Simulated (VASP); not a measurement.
# CuO (C2/c) in VASP: further runs

Runs on CuO. Level: PBEsol. Tasks: single point, relaxation of shape and atoms at fixed volume.

All numbers are computed with VASP 6.6.1; they aren't measurements. Logs are shortened: lines on timing, memory, paths and dates and some standing lists are left out, and cuts for length are marked.

### Step 1. The cell of the first run

The typed cell holds 4 atoms: a = 2.894 Å, b = 2.894 Å, c = 5.092 Å, α = 89.96°, β = 89.96°, γ = 89.83°.

### Step 2. Single point, PBEsol

The input, INCAR:

```
PREC     = Accurate       # precision mode
ENCUT    = 520            # plane-wave cutoff, eV
EDIFF    = 1E-7           # SCF threshold, eV
ISMEAR   = 0              # smearing method
SIGMA    = 0.15           # smearing width, eV
LREAL    = F              # projectors in reciprocal space
LASPH    = T              # aspherical terms in the spheres
NELM     = 100            # most SCF steps
ALGO     = Normal         # electronic algorithm
ISIF     = 2              # what is computed and relaxed
LWAVE    = F              # write WAVECAR
LCHARG   = F              # write CHGCAR
GGA      = PS             # functional
NBANDS   = 25             # bands
```

The input, KPOINTS:

```
regular mesh
0
Gamma
  16 16 10
```

The input, POSCAR:

```
CuO
1.0
    2.8940162004     -0.0154640929     -0.0039742027
    0.0238068159      2.8939275585     -0.0039499079
    0.0103467350      0.0102357777      5.0923891501
Cu O
2 2
Direct
    0.5000000000      0.0000000000      0.5000000000
    0.0000000000      0.5000000000      0.0000000000
    0.0002557447      0.9997386954      0.2500003708
    0.9997442553      0.0002613046      0.7499996292
```

Potentials or basis: VASP PAW PBE potentials, release 64 (Cu, O).

On the command line:

```
$ cat potpaw_PBE.64/Cu/POTCAR potpaw_PBE.64/O/POTCAR > POTCAR
$ mpirun -np 1 vasp_std > vasp.out
```

OUTCAR:

```text
PREC = Accurate
   ENCUT = 520
   EDIFF = 1E-7
   ISMEAR = 0
   LREAL = F
   LASPH = T
   NELM = 100
   ISIF = 2
   GGA = PS

 ion  position               nearest neighbor table
   1  0.500  0.000  0.500-   3 1.93   4 1.93   4 1.93   3 1.93
   2  0.000  0.500  0.000-   4 1.93   3 1.93   4 1.93   3 1.93
   3  0.000  1.000  0.250-   2 1.93   1 1.93   2 1.93   1 1.93
   4  1.000  0.000  0.750-   2 1.93   1 1.93   2 1.93   1 1.93

  LATTYP: Found a base centered monoclinic cell.
 ALAT       =     4.0986956302
 B/A-ratio  =     0.9971194175
 C/A-ratio  =     1.5956099257
 COS(beta)  =    -0.6274396245

  Lattice vectors:

 A1 = (  -2.8940162004,   0.0154640929,   0.0039742027)
 A2 = (  -0.0238068159,  -2.8939275585,   0.0039499079)
 A3 = (   2.9281697513,   2.8886992433,   5.0844650395)

Analysis of symmetry for initial positions (statically):
=====================================================================
 Subroutine PRICEL returns:
 Original cell was already a primitive cell.

 Routine SETGRP: Setting up the symmetry group for a
 base centered monoclinic supercell.

 Subroutine GETGRP returns: Found  4 space group operations
 (whereof  2 operations were pure point group operations)
 out of a pool of  4 trial point group operations.

The static configuration has the point symmetry S_2 .
 The point group associated with its full space group is C_2h.

Analysis of symmetry for dynamics (positions and initial velocities):
=====================================================================
 Subroutine PRICEL returns:
 Original cell was already a primitive cell.

 Routine SETGRP: Setting up the symmetry group for a
 base centered monoclinic supercell.

 Subroutine GETGRP returns: Found  4 space group operations
 (whereof  2 operations were pure point group operations)
 out of a pool of  4 trial point group operations.

The dynamic configuration has the point symmetry S_2 .
 The point group associated with its full space group is C_2h.

 Subroutine INISYM returns: Found  4 space group operations
 (whereof  2 operations are pure point group operations),
 and found     1 'primitive' translations

----------------------------------------------------------------------------------------

                                     Primitive cell

  volume of cell :      42.6512

  direct lattice vectors                    reciprocal lattice vectors
     2.894016200 -0.015464093 -0.003974203     0.345524418 -0.002843398 -0.000696323
     0.023806816  2.893927559 -0.003949908     0.001845398  0.345535017 -0.000698280
     0.010346735  0.010235778  5.092389150     0.000271086  0.000265795  0.196370396

  length of vectors
     2.894060245  2.894028175  5.092409948     0.345536818  0.345540651  0.196370763

  position of ions in fractional coordinates (direct lattice)
     0.500000000  0.000000000  0.500000000
     1.000000000  0.500000000  0.000000000
     0.000255745  0.999738695  0.250000371
     0.999744255  0.000261305  0.749999629

  ion indices of the primitive-cell ions
   primitive index   ion index
                 1           1
                 2           2
                 3           3
                 4           4

----------------------------------------------------------------------------------------

 KPOINTS: regular mesh

Automatic generation of k-mesh.
 Grid dimensions read from file:
 generate k-points for:   16   16   10

 Generating k-lattice:

  Cartesian coordinates                     Fractional coordinates (reciprocal lattice)
     0.021595276 -0.000177712 -0.000043520     0.062500000 -0.000000000 -0.000000000
     0.000115337  0.021595939 -0.000043642     0.000000000  0.062500000  0.000000000
     0.000027109  0.000026579  0.019637040     0.000000000  0.000000000  0.100000000

  Length of vectors
     0.021596051  0.021596291  0.019637076

  Shift w.r.t. Gamma in fractional coordinates (k-lattice)
     0.000000000  0.000000000  0.000000000

 Subroutine IBZKPT returns following result:
 ===========================================

 Found    690 irreducible k-points:

 Following reciprocal coordinates:
            Coordinates               Weight
  0.000000  0.000000  0.000000      1.000000
  0.062500  0.000000  0.000000      4.000000
  0.125000  0.000000  0.000000      4.000000
  0.187500  0.000000  0.000000      4.000000
  0.250000  0.000000  0.000000      4.000000
  0.312500  0.000000  0.000000      4.000000
[... 16 lines left out ...]
 -0.125000  0.062500  0.000000      4.000000
 -0.062500  0.062500 -0.000000      2.000000
 [... further k-points ...]
   k-points           NKPTS =    690   k-points in BZ     NKDIM =    690   number of bands    NBANDS=     25
   number of dos      NEDOS =    301   number of ions     NIONS =      4
   total plane-waves  NPLWV =  23040
   dimension x,y,z NGX =    24 NGY =   24 NGZ =   40
   dimension x,y,z NGXF=    48 NGYF=   48 NGZF=   80
   ions per type =               2   2
   NGX,Y,Z   is equivalent  to a cutoff of  13.79, 13.79, 13.06 a.u.
   NGXF,Y,Z  is equivalent  to a cutoff of  27.57, 27.57, 26.12 a.u.
 SYSTEM =  unknown system
   PREC   = accura    normal or accurate (medium, high low for compatibility)
   ISTART =      0    job   : 0-new  1-cont  2-samecut
   ICHARG =      2    charge: 1-file 2-atom 10-const
   ISPIN  =      1    spin polarized calculation?
   LNONCOLLINEAR =      F non collinear calculations
   LSORBIT =      F    spin-orbit coupling
   LASPH  =      T    aspherical Exc in radial PAW
   ENCUT  =  520.0 eV  38.22 Ry    6.18 a.u.   5.38  5.38  9.47*2*pi/ulx,y,z
   NELM   =    100;   NELMIN=  2; NELMDL= -5     # of ELM steps
   EDIFF  = 0.1E-06   stopping-criterion for ELM
   LREAL  =      F    real-space projection
   EDIFFG = 0.1E-05   stopping-criterion for IOM
   NSW    =      0    number of steps for IOM
   IBRION =     -1    ionic relax: 0-MD 1-quasi-New 2-CG
   NFREE  =      0    steps in history (QN), initial steepest desc. (CG)
   ISIF   =      2    stress and relaxation
   ISYM   =      2    0-nonsym 1-usesym 2-fastsym
   POTIM  = 0.5000    time-step for ionic-motion
   TEBEG  =    0.0;   TEEND  =   0.0 temperature during run
   PSTRESS=    0.0 pullay stress
   NELECT =      34.0000    total number of electrons
   NUPDOWN=      -1.0000    fix difference up-down
   EMIN   =  10.00;   EMAX   =-10.00  energy-range for DOS
   EFERMI =   0.00;   METHOD = LEGACY
   ISMEAR =     0;   SIGMA  =   0.15  broadening in eV -4-tet -1-fermi 0-gaus
   EFERMI_NEDOS =   21; number of points for ismear=-14 and -15
   IALGO  =     38    algorithm
   IMIX   =      4    mixing-type and parameters
     AMIX     =   0.40;   BMIX     =  1.00
     AMIX_MAG =   1.60;   BMIX_MAG =  1.00
  volume/ion in A,a.u.               =      10.66        71.96
  Fermi-wavevector in a.u.,A,eV,Ry     =   1.517949  2.868508 31.350133  2.304170
  Thomas-Fermi vector in A             =   2.627136
   LORBIT       =      0    0 simple, 1 ext, 2 COOP (PROOUT), +10 PAW based schemes
   GGA     = PS    functional components
   LHFCALC =     F    Hartree Fock is set to
   AEXX    =    0.0000 exact exchange contribution
   IVDW    =     0    specifies the selected vdW correction
   LEPSILON=     F    determine dielectric tensor
   LRPA    =     F    only Hartree local field effects (RPA)
 non-spin polarized calculation
 Gauss-broadening in eV      SIGMA  =   0.15
  energy-cutoff  :      520.00
  volume of cell :       42.65
 maximum number of plane-waves:      1175
 NGX is ok and might be reduce to    24

 number of electron      33.9999949 magnetization

 Free energy of the ion-electron system (eV)
  ---------------------------------------------------
  ext. energy  EPLUGINS =         0.00000000
  ---------------------------------------------------
  free energy    TOTEN  =       -21.49064721 eV

  energy without entropy =      -21.46593408  energy(sigma->0) =      -21.47829065

 E-fermi :   5.2274     XC(G=0): -11.8066

 val. band max:        5.2273481891   @ k =  -0.1875   0.2500   0.3000
 cond. band min:       5.2276879098   @ k =  -0.4375   0.0000   0.2000
 fundamental gap:      0.0003397206
 Fermi energy:         5.2273627027

 k-point     1 :       0.0000    0.0000    0.0000
  band No.  band energies     occupation
      1     -14.8608      2.00000
      2     -13.4273      2.00000
      3      -3.3361      2.00000
      4      -0.5031      2.00000
      5      -0.4969      2.00000
      6       1.2521      2.00000
[... 17 lines left out ...]
     24      19.8653      0.00000
     25      20.0661      0.00000

 k-point     2 :       0.0625    0.0000    0.0000
  band No.  band energies     occupation
      1     -14.8378      2.00000
      2     -13.4202      2.00000
      3      -3.2979      2.00000
      4      -0.5231      2.00000
      5      -0.4887      2.00000
      6       1.0005      2.00000
[... 17 lines left out ...]
     24      19.9373      0.00000
     25      20.0991      0.00000

 k-point     3 :       0.1250    0.0000    0.0000
  band No.  band energies     occupation
      1     -14.7716      2.00000
      2     -13.4006      2.00000
      3      -3.1874      2.00000
      4      -0.5817      2.00000
      5      -0.4571      2.00000
      6       0.4432      2.00000
[... 17 lines left out ...]
     24      20.1370      0.00000
     25      20.1630      0.00000

 k-point     4 :       0.1875    0.0000    0.0000
  band No.  band energies     occupation
      1     -14.6700      2.00000
      2     -13.3711      2.00000
      3      -3.0165      2.00000
      4      -0.6528      2.00000
      5      -0.4089      2.00000
      6      -0.2060      2.00000
[... 17 lines left out ...]
     24      20.1380      0.00000
     25      20.3770      0.00000
[... 477 lines left out ...]
 k-point    22 :      -0.1875    0.0625   -0.0000
  band No.  band energies     occupation
      1     -14.6475      2.00000
      2     -13.3648      2.00000
      3      -2.9777      2.00000
      4      -0.6430      2.00000
      5      -0.4278      2.00000
      6      -0.2025      2.00000
[... 17 lines left out ...]
     24      19.4808      0.00000
     25      20.2088      0.00000

 k-point    23 :      -0.1250    0.0625    0.0000
  band No.  band energies     occupation
      1     -14.7488      2.00000
      2     -13.3940      2.00000
      3      -3.1490      2.00000
      4      -0.5741      2.00000
      5      -0.4756      2.00000
      6       0.4324      2.00000
[... 17 lines left out ...]
     24      19.5441      0.00000
     25      20.2210      0.00000

 k-point    24 :      -0.0625    0.0625   -0.0000
  band No.  band energies     occupation
      1     -14.8148      2.00000
      2     -13.4136      2.00000
      3      -3.2597      2.00000
      4      -0.5234      2.00000
      5      -0.5001      2.00000
      6       0.9078      2.00000
[... 17 lines left out ...]
     24      20.0236      0.00000
     25      20.1182      0.00000

 [... further k-points ...]
[... 5 lines left out ...]
  --------------------------------------------------------------------------------------
  -------------------------------------------------------------------------------------
  Total        0.1657751      0.1658875      0.2845925     -0.0042766     -0.0011357     -0.0011516
  in kB        6.2272771      6.2314990     10.6906053     -0.1606478     -0.0426633     -0.0432592
  external PRESSURE =       7.7164605 kB  Pullay stress =       0.0000000 kB

 VOLUME and BASIS-vectors are now :
 -----------------------------------------------------------------------------
  energy-cutoff  :      520.00
  volume of cell :       42.65
      direct lattice vectors                 reciprocal lattice vectors
     2.894016200 -0.015464093 -0.003974203     0.345524418 -0.002843398 -0.000696323
     0.023806816  2.893927559 -0.003949908     0.001845398  0.345535017 -0.000698280
     0.010346735  0.010235778  5.092389150     0.000271086  0.000265795  0.196370396

 POSITION                                       TOTAL-FORCE (eV/Angst)
 -----------------------------------------------------------------------------------
      1.45218     -0.00261      2.54421        -0.000000     -0.000000      0.000000
      0.01190      1.44696     -0.00197        -0.000000     -0.000000      0.000000
      0.02713      2.89573      1.26915        -0.000032      0.000032      0.000000
      2.90104     -0.00703      3.81532         0.000032     -0.000032     -0.000000
 -----------------------------------------------------------------------------------
    total drift:                                0.000000      0.000000     -0.000000

  FREE ENERGIE OF THE ION-ELECTRON SYSTEM (eV)
  ---------------------------------------------------
  free  energy   TOTEN  =       -21.4906472144 eV

  energy  without entropy=      -21.4659340799  energy(sigma->0) =      -21.47829065
```

It took 4.1 min on 1 thread of Intel Xeon 6975P-C (Granite Rapids), shared host; peak memory 0.65 GiB.

What came out:

```yaml
Free_energy: -21.4906 eV
Pressure: 0.8 GPa
Band_gap_on_the_k_mesh: zero (bands 17 and 18 overlap by 1.21 eV)
```

Caveat: the PAW data sets were made with another functional, which shifts forces and pressure a little; semilocal functionals often make such compounds metallic where correlation or magnetic order opens a gap, which also shifts bond lengths. With open d or f shells a metallic result of PBEsol can be an artefact of self-interaction; +U or a hybrid may open a gap.

### Step 3. Single point, PBEsol

The input, INCAR:

```
SYSTEM = CuO
ALGO = Normal
EDIFF = 1E-6
ENCUT = 820
GGA = PS
GGA_COMPAT = .False.
ISIF = 2
ISMEAR = 0
LASPH = .True.
LCHARG = .True.
LELF = .True.
LREAL = .False.
LVHAR = .True.
LWAVE = .False.
NBANDS = 33
NELM = 120
PREC = Accurate
SIGMA = 0.1
```

The input, KPOINTS:

```
k-points
0
Gamma
  14 14 8
  0 0 0
```

The input, POSCAR:

```
CuO
1.0
    2.8940161960     -0.0154640942     -0.0039741740
    0.0238068146      2.8939275686     -0.0039498795
    0.0103467866      0.0102358281      5.0923891458
Cu O
2 2
Direct
    0.5000000000      0.0000000000      0.5000000000
    0.0000000000      0.5000000000      0.0000000000
    0.0002557522      0.9997386879      0.2500003705
    0.9997442478      0.0002613121      0.7499996295
```

Potentials or basis: VASP PAW PBE potentials, release 64 (Cu_sv_GW, O).

On the command line:

```
$ cat potpaw_PBE.64/Cu_sv_GW/POTCAR potpaw_PBE.64/O/POTCAR > POTCAR
$ mpirun -np 1 vasp_std > vasp.out
```

OUTCAR:

```text
SYSTEM = CuO
   EDIFF = 1E-6
   ENCUT = 820
   GGA = PS
   ISIF = 2
   ISMEAR = 0
   LASPH = .True.
   LREAL = .False.
   NELM = 120
   PREC = Accurate

 ion  position               nearest neighbor table
   1  0.500  0.000  0.500-   3 1.93   4 1.93   4 1.93   3 1.93
   2  0.000  0.500  0.000-   4 1.93   3 1.93   4 1.93   3 1.93
   3  0.000  1.000  0.250-   2 1.93   1 1.93   2 1.93   1 1.93
   4  1.000  0.000  0.750-   2 1.93   1 1.93   2 1.93   1 1.93

  LATTYP: Found a base centered monoclinic cell.
 ALAT       =     4.0986956322
 B/A-ratio  =     0.9971194185
 C/A-ratio  =     1.5956099463
 COS(beta)  =    -0.6274396383

  Lattice vectors:

 A1 = (  -2.8940161960,   0.0154640942,   0.0039741740)
 A2 = (  -0.0238068146,  -2.8939275686,   0.0039498795)
 A3 = (   2.9281697972,   2.8886993025,   5.0844650923)

Analysis of symmetry for initial positions (statically):
=====================================================================
 Subroutine PRICEL returns:
[... 169 lines left out ...]
 Free energy of the ion-electron system (eV)
  ---------------------------------------------------
  ext. energy  EPLUGINS =         0.00000000
  ---------------------------------------------------
  free energy    TOTEN  =       -21.67840256 eV

  energy without entropy =      -21.66559197  energy(sigma->0) =      -21.67199727

 E-fermi :   5.2632     XC(G=0): -12.1624

 val. band max:        5.2626455680   @ k =   0.3571  -0.0000   0.1250
 cond. band min:       5.2662636143   @ k =  -0.4286   0.0714   0.1250
 fundamental gap:      0.0036180463
 Fermi energy:         5.2632057297

 k-point     1 :       0.0000    0.0000    0.0000
  band No.  band energies     occupation
      1    -107.2870      2.00000
      2    -107.2862      2.00000
      3     -64.9298      2.00000
      4     -64.9296      2.00000
      5     -64.8925      2.00000
      6     -64.8861      2.00000
[... 853 lines left out ...]
     32      18.2578      0.00000
     33      20.1373      0.00000

 [... further k-points ...]
[... 5 lines left out ...]
  --------------------------------------------------------------------------------------
  -------------------------------------------------------------------------------------
  Total       -0.2206900     -0.2205427     -0.1989596     -0.0052500     -0.0014316     -0.0014399
  in kB       -8.2901350     -8.2845997     -7.4738410     -0.1972144     -0.0537779     -0.0540883
  external PRESSURE =      -8.0161919 kB  Pullay stress =       0.0000000 kB

 VOLUME and BASIS-vectors are now :
 -----------------------------------------------------------------------------
  energy-cutoff  :      820.00
  volume of cell :       42.65
      direct lattice vectors                 reciprocal lattice vectors
     2.894016196 -0.015464094 -0.003974174     0.345524418 -0.002843397 -0.000696326
     0.023806815  2.893927569 -0.003949879     0.001845398  0.345535016 -0.000698283
     0.010346787  0.010235828  5.092389146     0.000271084  0.000265793  0.196370396

 POSITION                                       TOTAL-FORCE (eV/Angst)
 -----------------------------------------------------------------------------------
      1.45218     -0.00261      2.54421        -0.000000     -0.000000      0.000000
      0.01190      1.44696     -0.00197        -0.000000     -0.000000      0.000000
      0.02713      2.89573      1.26915        -0.000096      0.000097      0.000000
      2.90104     -0.00703      3.81532         0.000096     -0.000097     -0.000000
 -----------------------------------------------------------------------------------
    total drift:                                0.000000     -0.000000      0.000000

  FREE ENERGIE OF THE ION-ELECTRON SYSTEM (eV)
  ---------------------------------------------------
  free  energy   TOTEN  =       -21.6784025643 eV

  energy  without entropy=      -21.6655919697  energy(sigma->0) =      -21.67199727
```

Run time: 9.1 min. Hardware: 1 thread of Intel Xeon 6975P-C (Granite Rapids), shared host; peak memory 1.1 GiB.

What came out:

```
Free energy            : -21.6784 eV
Pressure               : -0.8 GPa
Band gap on the k mesh : zero (bands 25 and 26 overlap by 1.20 eV)
```

Caveat: the PAW data sets were made with another functional, which shifts forces and pressure a little; semilocal functionals often make such compounds metallic where correlation or magnetic order opens a gap, which also shifts bond lengths.

(Part 1 of 2 ends here.)
